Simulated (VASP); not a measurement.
Set up this calculation in VASP 6.6.1, as the native input.

```yaml
Task: single point
Functional: PBEsol
Potentials_or_basis: VASP PAW PBE potentials, release 64 (Hf_pv, S, Mo_sv, Se)
Cutoff: 400 eV
k_mesh: 12 × 12 × 1
Occupations: methfessel-paxton, width 0.1 eV
Spin: no spin polarisation
Dipole_correction: yes
Further_INCAR_settings: ALGO = Normal; EDIFF = 1e-06; NBANDS = 37; NELMDL = -8
```

The structure of Hf3MoSeS (an interface model) lies in POSCAR:

```
Hf3MoSeS
1.0
    3.2029164583      0.0000000000      0.0000000000
   -1.6014582291      2.7738070191      0.0000000000
    0.0000000000      0.0000000000     25.3884903965
Hf S Mo Se
3 1 1 1
Direct
    0.6666666667      0.3333333333      0.2757154872
    0.3333333333      0.6666666667      0.3667086199
    0.6666666667      0.3333333333      0.4679791398
    0.3333333333      0.6666666667      0.5354543282
    0.6666666667      0.3333333333      0.6008737127
    0.3333333333      0.6666666667      0.6670303461
```

These files were run (other wordings do the same):

INCAR

```
SYSTEM = Hf3MoSeS
PREC = Accurate
ENCUT = 400
EDIFF = 1E-6
ISMEAR = 1
SIGMA = 0.1
LREAL = .FALSE.
LASPH = .TRUE.
NELM = 120
ALGO = Normal
ISIF = 2
LWAVE = .FALSE.
LCHARG = .FALSE.
LDIPOL = .TRUE.
IDIPOL = 3
DIPOL = 0.5 0.5 0.486
GGA = PS
NBANDS = 37
GGA_COMPAT = .FALSE.
NELMDL = -8
```

KPOINTS

```
Automatic mesh
0
G
  12 12 1
  0 0 0
```

Potentials or basis: VASP PAW PBE potentials, release 64 (Hf_pv, S, Mo_sv, Se).

Command:

```console
$ cat potpaw_PBE.64/Hf_pv/POTCAR potpaw_PBE.64/S/POTCAR potpaw_PBE.64/Mo_sv/POTCAR potpaw_PBE.64/Se/POTCAR > POTCAR
$ mpirun -np 1 vasp_std > vasp.out
```

It gave:

```
Largest force          : 0.058 eV/Å
Band gap on the k mesh : zero (bands 28 and 29 overlap by 0.67 eV)
```

Caveat: the PAW data sets were made with another functional, which shifts forces and pressure a little; spin-orbit coupling is left out, which moves the levels of the heavy elements.

Wall time 8.1 min on 1 thread of Intel Xeon 8481C, with other jobs on the host, peak memory 0.38 GiB.
